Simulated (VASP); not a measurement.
# PbSe (P1) in VASP: single point with r2SCAN

Aim: the single point of PbSe with r2SCAN.

Everything below comes from runs of VASP 6.6.1. Logs are shortened: lines on timing, memory, paths and dates and some standing lists are left out, and cuts for length are marked.

### 1 The cell of the first run

The typed cell holds 2 atoms: a = 3.823 Å, b = 3.915 Å, c = 3.867 Å, α = 93.35°, β = 87.85°, γ = 90.79°.

### 2 Single point, r2SCAN (atoms moved at random and the cell strained at random)

Input file POSCAR:

```
PbSe
1.0
    3.8219381607     -0.0256955464      0.0717885883
   -0.0256955464      3.9136701260     -0.1135296600
    0.0717885883     -0.1135296600      3.8648902154
Pb Se
1 1
Direct
   -0.0224029562      0.0316331433      0.0082762513
    0.5224029562      0.4683668567      0.4917237487
```

Input file INCAR.step1:

```
PREC = Accurate
ENCUT = 520
ISMEAR = 0
SIGMA = 0.1
LREAL = False
LASPH = True
NELM = 100
NBANDS = 17
GGA = PE
ALGO = Normal
EDIFF = 1E-4
LWAVE = True
LCHARG = False
```

Input file INCAR.step2:

```
PREC = Accurate
ENCUT = 520
EDIFF = 1E-6
ISMEAR = 0
SIGMA = 0.1
LREAL = False
LASPH = True
NELM = 100
ALGO = Normal
ISIF = 2
LWAVE = False
LCHARG = False
METAGGA = R2SCAN
LMIXTAU = True
NBANDS = 17
ISTART = 1
```

Input file KPOINTS:

```
regular mesh
0
Gamma
  10 10 10
```

Potentials or basis: VASP PAW PBE potentials, release 64 (Pb_d, Se).

On the command line:

```bash
$ cat potpaw_PBE.64/Pb_d/POTCAR potpaw_PBE.64/Se/POTCAR > POTCAR
$ cp INCAR.step1 INCAR
$ mpirun -np 1 vasp_std > vasp.out
$ cp INCAR.step2 INCAR
$ mpirun -np 1 vasp_std > vasp.out
```

OUTCAR:

```text
PREC = Accurate
   ENCUT = 520
   EDIFF = 1E-6
   ISMEAR = 0
   LREAL = False
   LASPH = True
   NELM = 100
   ISIF = 2
   METAGGA = R2SCAN
   ISTART = 1

 ion  position               nearest neighbor table
   1  0.978  0.032  0.008-   2 2.99   2 3.25   2 3.27   2 3.35   2 3.39   2 3.39
   2  0.522  0.468  0.492-   1 2.99   1 3.25   1 3.27   1 3.35   1 3.39   1 3.39

  LATTYP: Found a triclinic cell.
 ALAT       =     3.8672236763
 B/A-ratio  =     1.0124577956
 C/A-ratio  =     0.9884865723
 COS(alpha) =     0.0138247694
 COS(beta)  =     0.0375252048
 COS(gamma) =     0.0584439115

  Lattice vectors:

 A1 = (   0.0717885883,  -0.1135296600,   3.8648902154)
 A2 = (   0.0256955464,  -3.9136701260,   0.1135296600)
 A3 = (   3.8219381607,  -0.0256955464,   0.0717885883)

Analysis of symmetry for initial positions (statically):
=====================================================================
 Subroutine PRICEL returns:
 Original cell was already a primitive cell.

 Routine SETGRP: Setting up the symmetry group for a
 triclinic supercell.

 Subroutine GETGRP returns: Found  1 space group operations
 (whereof  1 operations were pure point group operations)
 out of a pool of  2 trial point group operations.

The static configuration has the point symmetry C_1 .

Analysis of symmetry for dynamics (positions and initial velocities):
=====================================================================
 Subroutine PRICEL returns:
 Original cell was already a primitive cell.

 Routine SETGRP: Setting up the symmetry group for a
 triclinic supercell.

 Subroutine GETGRP returns: Found  1 space group operations
 (whereof  1 operations were pure point group operations)
 out of a pool of  2 trial point group operations.

The dynamic configuration has the point symmetry C_1 .

 Subroutine INISYM returns: Found  1 space group operations
 (whereof  1 operations are pure point group operations),
 and found     1 'primitive' translations

----------------------------------------------------------------------------------------

                                     Primitive cell

  volume of cell :      57.7387

  direct lattice vectors                    reciprocal lattice vectors
     3.821938161 -0.025695546  0.071788588     0.261748418  0.001578843 -0.004815481
    -0.025695546  3.913670126 -0.113529660     0.001578843  0.255742073  0.007482999
     0.071788588 -0.113529660  3.864890215    -0.004815481  0.007482999  0.259048817

  length of vectors
     3.822698676  3.915400759  3.867223676     0.261797471  0.255856397  0.259201608

  position of ions in fractional coordinates (direct lattice)
     0.977597044  0.031633143  0.008276251
     0.522402956  0.468366857  0.491723749

  ion indices of the primitive-cell ions
   primitive index   ion index
                 1           1
                 2           2

----------------------------------------------------------------------------------------

 KPOINTS: regular mesh

Automatic generation of k-mesh.
 Grid dimensions read from file:
 generate k-points for:   10   10   10

 Generating k-lattice:

  Cartesian coordinates                     Fractional coordinates (reciprocal lattice)
     0.026174842  0.000157884 -0.000481548     0.100000000  0.000000000  0.000000000
     0.000157884  0.025574207  0.000748300     0.000000000  0.100000000 -0.000000000
    -0.000481548  0.000748300  0.025904882     0.000000000  0.000000000  0.100000000

  Length of vectors
     0.026179747  0.025585640  0.025920161

  Shift w.r.t. Gamma in fractional coordinates (k-lattice)
     0.000000000  0.000000000  0.000000000

 Subroutine IBZKPT returns following result:
 ===========================================

 Found    504 irreducible k-points:

 Following reciprocal coordinates:
            Coordinates               Weight
  0.000000  0.000000  0.000000      1.000000
  0.100000 -0.000000 -0.000000      2.000000
  0.200000 -0.000000 -0.000000      2.000000
  0.300000 -0.000000 -0.000000      2.000000
  0.400000  0.000000 -0.000000      2.000000
  0.500000  0.000000 -0.000000      1.000000
[... 16 lines left out ...]
 -0.400000  0.200000  0.000000      2.000000
 -0.300000  0.200000  0.000000      2.000000
 [... further k-points ...]
   k-points           NKPTS =    504   k-points in BZ     NKDIM =    504   number of bands    NBANDS=     17
   number of dos      NEDOS =    301   number of ions     NIONS =      2
   total plane-waves  NPLWV =  25200
   dimension x,y,z NGX =    28 NGY =   30 NGZ =   30
   dimension x,y,z NGXF=    56 NGYF=   60 NGZF=   60
   ions per type =               1   1
   NGX,Y,Z   is equivalent  to a cutoff of  12.18, 12.74, 12.90 a.u.
   NGXF,Y,Z  is equivalent  to a cutoff of  24.35, 25.48, 25.79 a.u.
 SYSTEM =  unknown system
   PREC   = accura    normal or accurate (medium, high low for compatibility)
   ISTART =      1    job   : 0-new  1-cont  2-samecut
   ICHARG =      0    charge: 1-file 2-atom 10-const
   ISPIN  =      1    spin polarized calculation?
   LNONCOLLINEAR =      F non collinear calculations
   LSORBIT =      F    spin-orbit coupling
   LASPH  =      T    aspherical Exc in radial PAW
   ENCUT  =  520.0 eV  38.22 Ry    6.18 a.u.   7.11  7.28  7.19*2*pi/ulx,y,z
   NELM   =    100;   NELMIN=  2; NELMDL=  0     # of ELM steps
   EDIFF  = 0.1E-05   stopping-criterion for ELM
   LREAL  =      F    real-space projection
   EDIFFG = 0.1E-04   stopping-criterion for IOM
   NSW    =      0    number of steps for IOM
   IBRION =     -1    ionic relax: 0-MD 1-quasi-New 2-CG
   NFREE  =      0    steps in history (QN), initial steepest desc. (CG)
   ISIF   =      2    stress and relaxation
   ISYM   =      2    0-nonsym 1-usesym 2-fastsym
   POTIM  = 0.5000    time-step for ionic-motion
   TEBEG  =    0.0;   TEEND  =   0.0 temperature during run
   PSTRESS=    0.0 pullay stress
   NELECT =      20.0000    total number of electrons
   NUPDOWN=      -1.0000    fix difference up-down
   EMIN   =  10.00;   EMAX   =-10.00  energy-range for DOS
   EFERMI =   0.00;   METHOD = LEGACY
   ISMEAR =     0;   SIGMA  =   0.10  broadening in eV -4-tet -1-fermi 0-gaus
   EFERMI_NEDOS =   21; number of points for ismear=-14 and -15
   IALGO  =     38    algorithm
   IMIX   =      4    mixing-type and parameters
     AMIX     =   0.40;   BMIX     =  1.00
     AMIX_MAG =   1.60;   BMIX_MAG =  1.00
  volume/ion in A,a.u.               =      28.87       194.82
  Fermi-wavevector in a.u.,A,eV,Ry     =   1.149730  2.172674 17.985251  1.321879
  Thomas-Fermi vector in A             =   2.286398
   LORBIT       =      0    0 simple, 1 ext, 2 COOP (PROOUT), +10 PAW based schemes
   METAGGA = R2SCAN    functional components
   LHFCALC =     F    Hartree Fock is set to
   AEXX    =    0.0000 exact exchange contribution
   IVDW    =     0    specifies the selected vdW correction
   LEPSILON=     F    determine dielectric tensor
   LRPA    =     F    only Hartree local field effects (RPA)
 non-spin polarized calculation
 Gauss-broadening in eV      SIGMA  =   0.10
  energy-cutoff  :      520.00
  volume of cell :       57.74
 maximum number of plane-waves:      1570
   NGX = 15   NGY = 15   NGZ = 15

 number of electron      19.9999999 magnetization

 Free energy of the ion-electron system (eV)
  ---------------------------------------------------
  ext. energy  EPLUGINS =         0.00000000
  ---------------------------------------------------
  free energy    TOTEN  =       -71.42885940 eV

  energy without entropy =      -71.42704545  energy(sigma->0) =      -71.42795243

 E-fermi :   4.5376     XC(G=0): -10.1079

 val. band max:        4.5361192624   @ k =   0.5000   0.5000   0.4000
 cond. band min:       4.5384187520   @ k =   0.1000   0.3000   0.1000
 fundamental gap:      0.0022994897
 Fermi energy:         4.5375844978

 k-point     1 :       0.0000    0.0000    0.0000
  band No.  band energies     occupation
      1     -13.0794      2.00000
      2     -13.0639      2.00000
      3     -12.9573      2.00000
      4     -12.9478      2.00000
      5     -12.9328      2.00000
      6      -8.8567      2.00000
[... 9 lines left out ...]
     16      15.4166      0.00000
     17      17.1752      0.00000

 k-point     2 :       0.1000   -0.0000   -0.0000
  band No.  band energies     occupation
      1     -13.0696      2.00000
      2     -13.0634      2.00000
      3     -12.9605      2.00000
      4     -12.9483      2.00000
      5     -12.9359      2.00000
      6      -8.7865      2.00000
[... 9 lines left out ...]
     16      15.8991      0.00000
     17      16.9605      0.00000

 k-point     3 :       0.2000   -0.0000   -0.0000
  band No.  band energies     occupation
      1     -13.0624      2.00000
      2     -13.0444      2.00000
      3     -12.9690      2.00000
      4     -12.9527      2.00000
      5     -12.9403      2.00000
      6      -8.5868      2.00000
[... 9 lines left out ...]
     16      16.1107      0.00000
     17      16.4642      0.00000

 k-point     4 :       0.3000   -0.0000   -0.0000
  band No.  band energies     occupation
      1     -13.0611      2.00000
      2     -13.0150      2.00000
      3     -12.9791      2.00000
      4     -12.9630      2.00000
      5     -12.9394      2.00000
      6      -8.2984      2.00000
[... 9 lines left out ...]
     16      14.9069      0.00000
     17      16.4738      0.00000
[... 343 lines left out ...]
      1     -13.0445      2.00000
      2     -13.0106      2.00000
      3     -12.9833      2.00000
      4     -12.9672      2.00000
      5     -12.9369      2.00000
      6      -7.7144      2.00000
[... 9 lines left out ...]
     16      15.4704      0.00000
     17      15.9875      0.00000

 k-point    23 :      -0.4000    0.2000    0.0000
  band No.  band energies     occupation
      1     -13.0451      2.00000
      2     -13.0062      2.00000
      3     -12.9848      2.00000
      4     -12.9681      2.00000
      5     -12.9410      2.00000
      6      -7.8318      2.00000
[... 9 lines left out ...]
     16      15.4345      0.00000
     17      15.9865      0.00000

 k-point    24 :      -0.3000    0.2000    0.0000
  band No.  band energies     occupation
      1     -13.0464      2.00000
      2     -13.0038      2.00000
      3     -12.9927      2.00000
      4     -12.9623      2.00000
      5     -12.9472      2.00000
      6      -8.0920      2.00000
[... 9 lines left out ...]
     16      15.0114      0.00000
     17      15.4444      0.00000

 [... further k-points ...]

------------------------ aborting loop because EDIFF is reached ----------------------------------------

  FORCE on cell =-STRESS in cart. coord.  units (eV):
  Direction    XX          YY          ZZ          XY          YZ          ZX
  --------------------------------------------------------------------------------------
  -------------------------------------------------------------------------------------
  Total       -0.5950950     -1.0312524     -1.0509133     -0.1919570      0.1439512     -0.1318116
  in kB      -16.5131448    -28.6159687    -29.1615345     -5.3265667      3.9944666     -3.6576085
  external PRESSURE =     -24.7635493 kB  Pullay stress =       0.0000000 kB

 VOLUME and BASIS-vectors are now :
 -----------------------------------------------------------------------------
  energy-cutoff  :      520.00
  volume of cell :       57.74
      direct lattice vectors                 reciprocal lattice vectors
     3.821938161 -0.025695546  0.071788588     0.261748418  0.001578843 -0.004815481
    -0.025695546  3.913670126 -0.113529660     0.001578843  0.255742073  0.007482999
     0.071788588 -0.113529660  3.864890215    -0.004815481  0.007482999  0.259048817

 POSITION                                       TOTAL-FORCE (eV/Angst)
 -----------------------------------------------------------------------------------
      3.73610      0.09774      0.09858        -0.167399      0.297528      0.055417
      2.01986      1.76378      1.88479         0.167399     -0.297528     -0.055417
 -----------------------------------------------------------------------------------
    total drift:                               -0.000229     -0.000212     -0.000042

  FREE ENERGIE OF THE ION-ELECTRON SYSTEM (eV)
  ---------------------------------------------------
  free  energy   TOTEN  =       -71.4288594009 eV

  energy  without entropy=      -71.4270454513  energy(sigma->0) =      -71.42795243
```

It took 15 min on 1 thread of Intel Xeon 6975P-C (Granite Rapids), shared host; peak memory 0.57 GiB.

What came out:

| Quantity | Value |
| --- | --- |
| Free energy | -71.4289 eV |
| Pressure | -2.5 GPa |
| Largest force | 0.346 eV/Å |
| Band gap on the k mesh | zero (bands 10 and 11 overlap by 0.19 eV) |

Forces in eV/Å, atoms in the order of the input:
```
Pb  -0.167  0.298  0.055
Se   0.167 -0.298 -0.055
```

Caveat: the cell differs from its parent crystal (atoms moved at random and the cell strained at random); semilocal functionals underestimate gaps, and a narrow one can read as zero; the PAW data sets were made with another functional, which shifts forces and pressure a little; spin-orbit coupling is left out, which moves the levels of the heavy elements.
